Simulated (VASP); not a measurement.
# BeCdO2 (P3_121) in VASP: single point with PBE

Aim: the single point of BeCdO2 with PBE.

Everything below comes from runs of VASP 6.6.1. Logs are shortened: lines on timing, memory, paths and dates and some standing lists are left out, and cuts for length are marked.

**1. The cell of the first run**

The structure is trigonal, space group P3_121 (No. 152). The conventional cell has a = 5.068 Å, b = 5.068 Å, c = 5.712 Å, α = 90.00°, β = 90.00°, γ = 120.00°. Be (site symmetry 2) has 4 O at 1.65 to 1.73 Å within 2.2 Å. Within 3.2 Å of Cd (site symmetry 2) lie 8 O at 2.27 to 2.85 Å and 6 Be at 2.67 to 3.11 Å. O (site symmetry 1) has 2 Be at 1.65 to 1.73 Å and 2 Cd at 2.27 to 2.32 Å within 2.4 Å.

**2. Single point, PBE**

Contents of INCAR:

```
PREC = Accurate
ENCUT = 600
EDIFF = 1E-6
ISMEAR = 0
SIGMA = 0.1
LREAL = False
LASPH = True
NELM = 120
ALGO = Normal
ISIF = 2
LWAVE = False
LCHARG = False
GGA = PE
NBANDS = 51
GGA_COMPAT = False
```

Contents of KPOINTS:

```
Automatic mesh
0
Gamma
  3 3 2
```

Contents of POSCAR:

```
BeCdO2
1.0
    5.0676766171      0.0000000000      0.0000000000
   -2.5338383086      4.3887366886      0.0000000000
    0.0000000000      0.0000000000      5.7124845142
Be Cd O
3 3 6
Direct
    0.4346177521      0.0000000000      0.3333333333
    0.5653822479      0.5653822479      0.0000000000
    0.0000000000      0.4346177521      0.6666666667
    0.6647137186      0.6647137186      0.5000000000
    0.3352862814      0.0000000000      0.8333333333
    1.0000000000      0.3352862814      0.1666666667
    0.4203706506      0.2907863150      0.2163153688
    0.1295843356      0.7092136850      0.4503512979
    0.8704156644      0.5796293494      0.8829820354
    0.5796293494      0.8704156644      0.1170179646
    0.2907863150      0.4203706506      0.7836846312
    0.7092136850      0.1295843356      0.5496487021
```

Potentials or basis: VASP PAW PBE potentials, release 64 (Be, Cd, O).

Started as:

```sh
cat potpaw_PBE.64/Be/POTCAR potpaw_PBE.64/Cd/POTCAR potpaw_PBE.64/O/POTCAR > POTCAR
mpirun -np 1 vasp_std > vasp.out
```

OUTCAR:

```text
PREC = Accurate
   ENCUT = 600
   EDIFF = 1E-6
   ISMEAR = 0
   LREAL = False
   LASPH = True
   NELM = 120
   ISIF = 2
   GGA = PE

 ion  position               nearest neighbor table
   1  0.435  0.000  0.333-   7 1.65   8 1.65  10 1.73  12 1.73   6 2.67   4 2.67   5 2.90   5 2.90

   2  0.565  0.565  0.000-   9 1.65  10 1.65  11 1.73   7 1.73   6 2.67   5 2.67   4 2.90   4 2.90

   3  0.000  0.435  0.667-  11 1.65  12 1.65   9 1.73   8 1.73   5 2.67   4 2.67   6 2.90   6 2.90

   4  0.665  0.665  0.500-   8 2.27  12 2.27  11 2.32   7 2.32   9 2.55  10 2.55   3 2.67   1 2.67
                             8 2.85  12 2.85   2 2.90   2 2.90   6 3.48   5 3.48   6 3.48   5 3.48
   5  0.335  0.000  0.833-   9 2.27  11 2.27  12 2.32  10 2.32   8 2.55   7 2.55   3 2.67   2 2.67
                             9 2.85  11 2.85   1 2.90   1 2.90   4 3.48   4 3.48   6 3.48   6 3.48
   6  0.000  0.335  0.167-  10 2.27   7 2.27   8 2.32   9 2.32  12 2.55  11 2.55   1 2.67   2 2.67
                            10 2.85   7 2.85   3 2.90   3 2.90   4 3.48   4 3.48   5 3.48   5 3.48
   7  0.420  0.291  0.216-   1 1.65   2 1.73   6 2.27   4 2.32   5 2.55   6 2.85
   8  0.130  0.709  0.450-   1 1.65   3 1.73   4 2.27   6 2.32   5 2.55   4 2.85
   9  0.870  0.580  0.883-   2 1.65   3 1.73   5 2.27   6 2.32   4 2.55   5 2.85
  10  0.580  0.870  0.117-   2 1.65   1 1.73   6 2.27   5 2.32   4 2.55   6 2.85
  11  0.291  0.420  0.784-   3 1.65   2 1.73   5 2.27   4 2.32   6 2.55   5 2.85
  12  0.709  0.130  0.550-   3 1.65   1 1.73   4 2.27   5 2.32   6 2.55   4 2.85

  LATTYP: Found a hexagonal cell.
 ALAT       =     5.0676766171
 C/A-ratio  =     1.1272393536

  Lattice vectors:

 A1 = (   5.0676766171,   0.0000000000,   0.0000000000)
 A2 = (  -2.5338383086,   4.3887366886,   0.0000000000)
 A3 = (   0.0000000000,   0.0000000000,   5.7124845142)

Analysis of symmetry for initial positions (statically):
=====================================================================
 Subroutine PRICEL returns:
 Original cell was already a primitive cell.

 Routine SETGRP: Setting up the symmetry group for a
 hexagonal supercell.

 Subroutine GETGRP returns: Found  6 space group operations
 (whereof  2 operations were pure point group operations)
 out of a pool of 24 trial point group operations.

The static configuration has the point symmetry C_2 .
 The point group associated with its full space group is D_3 .

Analysis of symmetry for dynamics (positions and initial velocities):
=====================================================================
 Subroutine PRICEL returns:
 Original cell was already a primitive cell.

 Routine SETGRP: Setting up the symmetry group for a
 hexagonal supercell.
[... 122 lines left out ...]
   ISMEAR =     0;   SIGMA  =   0.10  broadening in eV -4-tet -1-fermi 0-gaus
   EFERMI_NEDOS =   21; number of points for ismear=-14 and -15
   IALGO  =     38    algorithm
   IMIX   =      4    mixing-type and parameters
     AMIX     =   0.40;   BMIX     =  1.00
     AMIX_MAG =   1.60;   BMIX_MAG =  1.00
  volume/ion in A,a.u.               =      10.59        71.45
  Fermi-wavevector in a.u.,A,eV,Ry     =   1.391389  2.629344 26.340378  1.935963
  Thomas-Fermi vector in A             =   2.515233
   LORBIT       =      0    0 simple, 1 ext, 2 COOP (PROOUT), +10 PAW based schemes
   GGA     = PE    functional components
   LHFCALC =     F    Hartree Fock is set to
   AEXX    =    0.0000 exact exchange contribution
   IVDW    =     0    specifies the selected vdW correction
   LEPSILON=     F    determine dielectric tensor
   LRPA    =     F    only Hartree local field effects (RPA)
 non-spin polarized calculation
 Gauss-broadening in eV      SIGMA  =   0.10
  energy-cutoff  :      600.00
  volume of cell :      127.05
 maximum number of plane-waves:      4254
   NGX = 21   NGY = 21   NGZ = 23

 number of electron      77.9999989 magnetization

 Free energy of the ion-electron system (eV)
  ---------------------------------------------------
  ext. energy  EPLUGINS =         0.00000000
  ---------------------------------------------------
  free energy    TOTEN  =       -64.44624354 eV

  energy without entropy =      -64.44624354  energy(sigma->0) =      -64.44624354

 E-fermi :   2.4097     XC(G=0): -11.1286

 val. band max:        1.9661751117   @ k =   0.0000   0.0000   0.0000
 cond. band min:       3.4337260221   @ k =   0.0000   0.0000   0.0000
 fundamental gap:      1.4675509104
 Fermi energy:         2.4097065164

 k-point     1 :       0.0000    0.0000    0.0000
  band No.  band energies     occupation
      1     -15.8032      2.00000
      2     -14.8117      2.00000
      3     -14.8117      2.00000
      4     -14.3713      2.00000
      5     -14.3584      2.00000
      6     -14.3584      2.00000
[... 313 lines left out ...]
     50      12.7529      0.00000
     51      12.7529      0.00000

------------------------ aborting loop because EDIFF is reached ----------------------------------------

  FORCE on cell =-STRESS in cart. coord.  units (eV):
  Direction    XX          YY          ZZ          XY          YZ          ZX
  --------------------------------------------------------------------------------------
  -------------------------------------------------------------------------------------
  Total        0.6092527      0.6092527      0.5946949     -0.0000000      0.0000000      0.0000000
  in kB        7.6830664      7.6830664      7.4994833     -0.0000000      0.0000000      0.0000000
  external PRESSURE =       7.6218721 kB  Pullay stress =       0.0000000 kB

 VOLUME and BASIS-vectors are now :
 -----------------------------------------------------------------------------
  energy-cutoff  :      600.00
  volume of cell :      127.05
      direct lattice vectors                 reciprocal lattice vectors
     5.067676617  0.000000000  0.000000000     0.197329087  0.113928001  0.000000000
    -2.533838309  4.388736689  0.000000000     0.000000000  0.227856003  0.000000000
     0.000000000  0.000000000  5.712484514     0.000000000  0.000000000  0.175055179

 POSITION                                       TOTAL-FORCE (eV/Angst)
 -----------------------------------------------------------------------------------
      2.20250      0.00000      1.90416        -0.024155     -0.000000      0.000000
      1.43259      2.48131      0.00000         0.012078      0.020919      0.000000
     -1.10125      1.90742      3.80832         0.012078     -0.020919     -0.000000
      1.68428      2.91725      2.85624         0.001407      0.002437      0.000000
      1.69912      0.00000      4.76040        -0.002814      0.000000     -0.000000
     -0.84956      1.47148      0.95208         0.001407     -0.002437      0.000000
      1.39350      1.27618      1.23570         0.039307     -0.035869     -0.002217
     -1.14034      3.11255      2.57262         0.039307      0.035869      0.002217
      2.94230      2.54384      5.04402        -0.050717     -0.016107     -0.002217
      0.73188      3.82003      0.66846         0.011410     -0.051976      0.002217
      0.40846      1.84490      4.47679        -0.050717      0.016107      0.002217
      3.26572      0.56871      3.13986         0.011410      0.051976     -0.002217
 -----------------------------------------------------------------------------------
    total drift:                               -0.000001     -0.000001      0.000000

  FREE ENERGIE OF THE ION-ELECTRON SYSTEM (eV)
  ---------------------------------------------------
  free  energy   TOTEN  =       -64.4462435441 eV

  energy  without entropy=      -64.4462435441  energy(sigma->0) =      -64.44624354
```

OSZICAR:

```text
N       E                     dE             d eps       ncg     rms          rms(c)
DAV:   1     0.707595001640E+03    0.70760E+03   -0.45200E+04   612   0.171E+03
DAV:   2    -0.182266594632E+02   -0.72582E+03   -0.68196E+03   678   0.435E+02
DAV:   3    -0.751325904429E+02   -0.56906E+02   -0.56253E+02   744   0.132E+02
DAV:   4    -0.760559473941E+02   -0.92336E+00   -0.92137E+00   712   0.191E+01
DAV:   5    -0.760674628783E+02   -0.11515E-01   -0.11509E-01   717   0.190E+00    0.207E+01
DAV:   6    -0.645398967650E+02    0.11528E+02   -0.34848E+01   897   0.617E+01    0.145E+01
DAV:   7    -0.646960455286E+02   -0.15615E+00   -0.61563E+00   704   0.140E+01    0.934E+00
DAV:   8    -0.645567165701E+02    0.13933E+00   -0.19006E+00   720   0.638E+00    0.232E+00
DAV:   9    -0.644443519709E+02    0.11236E+00   -0.32911E-01   824   0.374E+00    0.456E-01
DAV:  10    -0.644458195434E+02   -0.14676E-02   -0.63627E-02   650   0.167E+00    0.467E-01
DAV:  11    -0.644461518626E+02   -0.33232E-03   -0.32431E-03   744   0.353E-01    0.199E-01
DAV:  12    -0.644462108483E+02   -0.58986E-04   -0.14463E-03   647   0.207E-01    0.756E-02
DAV:  13    -0.644462424015E+02   -0.31553E-04   -0.68571E-05   672   0.468E-02    0.402E-02
DAV:  14    -0.644462441893E+02   -0.17879E-05   -0.60563E-06   658   0.188E-02    0.167E-02
DAV:  15    -0.644462435441E+02    0.64520E-06   -0.46640E-06   642   0.101E-02
   1 F= -.64446244E+02 E0= -.64446244E+02  d E =-.256235E-10
```

stdout:

```text
POSCAR found type information on POSCAR BeCdO
 POSCAR found :  3 types and      12 ions
 scaLAPACK will be used
 LDA part: xc-table for (Slater+PW92), standard interpolation
 POSCAR, INCAR and KPOINTS ok, starting setup
 FFT: planning ... GRIDC
 FFT: planning ... GRID_SOFT
 FFT: planning ... GRID
 WAVECAR not read
 entering main loop
```

Wall time 54 s (1 thread of Intel Xeon (Emerald Rapids), shared host); peak memory 0.27 GiB.

What came out:

- Free energy: -64.4462 eV
- Pressure: 0.8 GPa
- Largest force: 0.053 eV/Å
- Band gap on the k mesh: 1.47 eV

Forces on the atoms (eV/Å):
```
Be  -0.024  0.000  0.000
Be   0.012  0.021  0.000
Be   0.012 -0.021  0.000
Cd   0.001  0.002  0.000
Cd  -0.003  0.000  0.000
Cd   0.001 -0.002  0.000
O    0.039 -0.036 -0.002
O    0.039  0.036  0.002
O   -0.051 -0.016 -0.002
O    0.011 -0.052  0.002
O   -0.051  0.016  0.002
O    0.011  0.052 -0.002
```

Levels at points of the mesh, in eV from the valence-band top:
| k point | band 37 | band 38 | band 39 | band 40 | band 41 | band 42 |
| --- | --- | --- | --- | --- | --- | --- |
| (0.00, 0.00, 0.00) | -0.49 | 0.00 | 0.00 | 1.47 | 5.84 | 5.84 |
| (0.00, 0.00, 0.50) | -0.42 | -0.17 | -0.17 | 3.80 | 3.80 | 4.61 |

Caveat: the k points lie up to 0.55 Å⁻¹ apart.
